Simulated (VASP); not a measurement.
# Mo3H in VASP: a series of runs, part 3 of 3

VASP 6.6.1. Earlier steps stand in the parts before.

## Step 6: Single point, PBE

This run uses another cell than the first one, of 14.68 Å³/atom.

INCAR

```
PREC = Accurate
ENCUT = 520
EDIFF = 1E-7
ISMEAR = 0
SIGMA = 0.2
LREAL = F
LASPH = T
NELM = 100
ALGO = Normal
ISIF = 2
LWAVE = F
LCHARG = F
GGA = PE
NBANDS = 30
```

KPOINTS

```
regular mesh
0
Gamma
  6 6 6
```

POSCAR

```
Mo3H
1.0
    2.7398656461      1.5818621674      2.2587848555
   -2.7398656461      1.5818621674      2.2587848555
    0.0000000000     -3.1637243376      2.2587848535
H Mo
1 3
Direct
    0.0000000000      0.0000000000      0.0000000000
    0.0000000000      0.0000000000      0.5000000000
    0.5000000000      0.0000000000      0.0000000000
    0.0000000000      0.5000000000      0.0000000000
```

Potentials or basis: VASP PAW PBE potentials, release 64 (H, Mo_sv).

Launch:

```console
$ cat potpaw_PBE.64/H/POTCAR potpaw_PBE.64/Mo_sv/POTCAR > POTCAR
$ mpirun -np 1 vasp_std > vasp.out
```

OUTCAR:

```text
PREC = Accurate
   ENCUT = 520
   EDIFF = 1E-7
   ISMEAR = 0
   LREAL = F
   LASPH = T
   NELM = 100
   ISIF = 2
   GGA = PE

 ion  position               nearest neighbor table
   1  0.000  0.000  0.000-   2 1.94   2 1.94   4 1.94   3 1.94   4 1.94   3 1.94
   2  0.000  0.000  0.500-   1 1.94   1 1.94   3 2.74   4 2.74   4 2.74   3 2.74   4 2.76   4 2.76
                             3 2.76   3 2.76
   3  0.500  0.000  0.000-   1 1.94   1 1.94   4 2.74   4 2.74   2 2.74   2 2.74   2 2.76   2 2.76
                             4 2.76   4 2.76
   4  0.000  0.500  0.000-   1 1.94   1 1.94   3 2.74   3 2.74   2 2.74   2 2.74   2 2.76   2 2.76
                             3 2.76   3 2.76

  LATTYP: Found a trigonal (rhomboedric) cell.
 ALAT       =     3.8873205037
 COS(alpha) =     0.0064543378

  Lattice vectors:

 A1 = (   2.7398656461,   1.5818621674,   2.2587848555)
 A2 = (  -2.7398656461,   1.5818621674,   2.2587848555)
 A3 = (   0.0000000000,  -3.1637243376,   2.2587848535)

Analysis of symmetry for initial positions (statically):
=====================================================================
 Subroutine PRICEL returns:
 Original cell was already a primitive cell.

 Routine SETGRP: Setting up the symmetry group for a
 trigonal (rhombohedral) supercell.

 Subroutine GETGRP returns: Found 12 space group operations
 (whereof 12 operations were pure point group operations)
 out of a pool of 12 trial point group operations.

The static configuration has the point symmetry D_3d.

Analysis of symmetry for dynamics (positions and initial velocities):
=====================================================================
 Subroutine PRICEL returns:
 Original cell was already a primitive cell.

 Routine SETGRP: Setting up the symmetry group for a
 trigonal (rhombohedral) supercell.

 Subroutine GETGRP returns: Found 12 space group operations
 (whereof 12 operations were pure point group operations)
[... 125 lines left out ...]
     AMIX     =   0.40;   BMIX     =  1.00
     AMIX_MAG =   1.60;   BMIX_MAG =  1.00
  volume/ion in A,a.u.               =      14.68        99.10
  Fermi-wavevector in a.u.,A,eV,Ry     =   1.475445  2.788186 29.619032  2.176937
  Thomas-Fermi vector in A             =   2.590093
   LORBIT       =      0    0 simple, 1 ext, 2 COOP (PROOUT), +10 PAW based schemes
   GGA     = PE    functional components
   LHFCALC =     F    Hartree Fock is set to
   AEXX    =    0.0000 exact exchange contribution
   IVDW    =     0    specifies the selected vdW correction
   LEPSILON=     F    determine dielectric tensor
   LRPA    =     F    only Hartree local field effects (RPA)
 non-spin polarized calculation
 Gauss-broadening in eV      SIGMA  =   0.20
  energy-cutoff  :      520.00
  volume of cell :       58.74
 maximum number of plane-waves:      1604
 NGX is ok and might be reduce to    30

 number of electron      42.9999988 magnetization

 Free energy of the ion-electron system (eV)
  ---------------------------------------------------
  ext. energy  EPLUGINS =         0.00000000
  ---------------------------------------------------
  free energy    TOTEN  =       -32.71557369 eV

  energy without entropy =      -32.65853911  energy(sigma->0) =      -32.68705640

 E-fermi :   9.3335     XC(G=0): -12.0869

 val. band max:        9.3150771590   @ k =  -0.3333   0.5000   0.3333
 cond. band min:       9.3425618115   @ k =   0.3333   0.3333   0.3333
 fundamental gap:      0.0274846525
 Fermi energy:         9.3334618648

 k-point     1 :       0.0000    0.0000    0.0000
  band No.  band energies     occupation
      1     -51.6944      2.00000
      2     -51.3744      2.00000
      3     -51.3744      2.00000
      4     -26.2713      2.00000
      5     -26.2341      2.00000
      6     -26.2341      2.00000
[... 781 lines left out ...]
     29      12.5583      0.00000
     30      15.6616      0.00000

 [... further k-points ...]

------------------------ aborting loop because EDIFF is reached ----------------------------------------

  FORCE on cell =-STRESS in cart. coord.  units (eV):
  Direction    XX          YY          ZZ          XY          YZ          ZX
  --------------------------------------------------------------------------------------
  -------------------------------------------------------------------------------------
  Total        0.2705824      0.2705824      0.0571857      0.0000000      0.0000000      0.0000000
  in kB        7.3805066      7.3805066      1.5598195      0.0000000      0.0000000      0.0000000
  external PRESSURE =       5.4402775 kB  Pullay stress =       0.0000000 kB

 VOLUME and BASIS-vectors are now :
 -----------------------------------------------------------------------------
  energy-cutoff  :      520.00
  volume of cell :       58.74
      direct lattice vectors                 reciprocal lattice vectors
     2.739865646  1.581862167  2.258784856     0.182490700  0.105361055  0.147571971
    -2.739865646  1.581862167  2.258784856    -0.182490700  0.105361055  0.147571971
     0.000000000 -3.163724338  2.258784853     0.000000000 -0.210722110  0.147571971

 POSITION                                       TOTAL-FORCE (eV/Angst)
 -----------------------------------------------------------------------------------
      0.00000      0.00000      0.00000         0.000000     -0.000000      0.000000
      0.00000     -1.58186      1.12939         0.000000      0.000000     -0.000000
      1.36993      0.79093      1.12939         0.000000     -0.000000      0.000000
     -1.36993      0.79093      1.12939        -0.000000      0.000000      0.000000
 -----------------------------------------------------------------------------------
    total drift:                                0.000000     -0.000000      0.000000

  FREE ENERGIE OF THE ION-ELECTRON SYSTEM (eV)
  ---------------------------------------------------
  free  energy   TOTEN  =       -32.7155736901 eV

  energy  without entropy=      -32.6585391078  energy(sigma->0) =      -32.68705640
```

stdout:

```text
POSCAR found type information on POSCAR H Mo
 POSCAR found :  2 types and       4 ions
 scaLAPACK will be used
 LDA part: xc-table for (Slater+PW92), standard interpolation
 POSCAR, INCAR and KPOINTS ok, starting setup
 FFT: planning ... GRIDC
 FFT: planning ... GRID_SOFT
 FFT: planning ... GRID
 WAVECAR not read
 entering main loop
```

Run time: 24 s. Hardware: 1 thread of Intel Xeon 6975P-C (Granite Rapids), shared host; peak memory 0.19 GiB.

What came out:

| Property | Result |
| --- | --- |
| Free energy | -32.7156 eV |
| Pressure | 0.5 GPa |
| Band gap on the k mesh | zero (an odd number of electrons rules out a gap without spin polarisation) |

Levels at points of the mesh, in eV from the Fermi level:
| k point | band 20 | band 21 | band 22 | band 23 | band 24 | band 25 |
| --- | --- | --- | --- | --- | --- | --- |
| (0.00, 0.00, 0.00) | 1.17 | 1.30 | 1.30 | 2.63 | 2.63 | 4.28 |
| (0.50, 0.00, 0.00) | -1.02 | -1.01 | -0.54 | 0.33 | 0.52 | 1.36 |
| (0.50, 0.50, 0.00) | -1.41 | -0.77 | -0.77 | 0.12 | 0.24 | 0.64 |
| (0.50, 0.50, 0.50) | -1.03 | 0.52 | 0.65 | 0.65 | 2.17 | 2.17 |

## Step 7: Overview

| task | cell | k mesh | cutoff (eV) | gap on the mesh (eV) | pressure (GPa) | relaxed volume (Å³/atom) |
| --- | --- | --- | --- | --- | --- | --- |
| relaxation of cell and atoms | relaxed from a = 3.902 Å, 4 atoms, atomic positions A | 5 × 5 × 5 | 600 | none | -0.4 | 13.73 |
| relaxation of cell and atoms | relaxed from a = 3.911 Å, 4 atoms, atomic positions B | 5 × 5 × 5 | 600 | none | 0.0 | 14.75 |
| relaxation of cell and atoms | relaxed from a = 3.967 Å, 4 atoms, atomic positions B | 5 × 5 × 5 | 600 | none | -0.2 | 14.76 |
| single point | a = 3.888 Å, angles 89.7°, 4 atoms, atomic positions B | 6 × 6 × 6 | 520 | none | 0.4 | - |
| single point | a = 3.887 Å, angles 89.6°, 4 atoms, atomic positions B | 6 × 6 × 6 | 520 | none | 0.5 | - |

Alike in all rows: level PBE; potentials or basis VASP PAW PBE potentials, release 64 (H, Mo_sv); no spin polarisation; smearing gaussian 0.2 eV.

Absolute energies hang on the potentials; compare differences alone.

The gap in the log of VASP goes by the Fermi energy; the results here count the filled bands.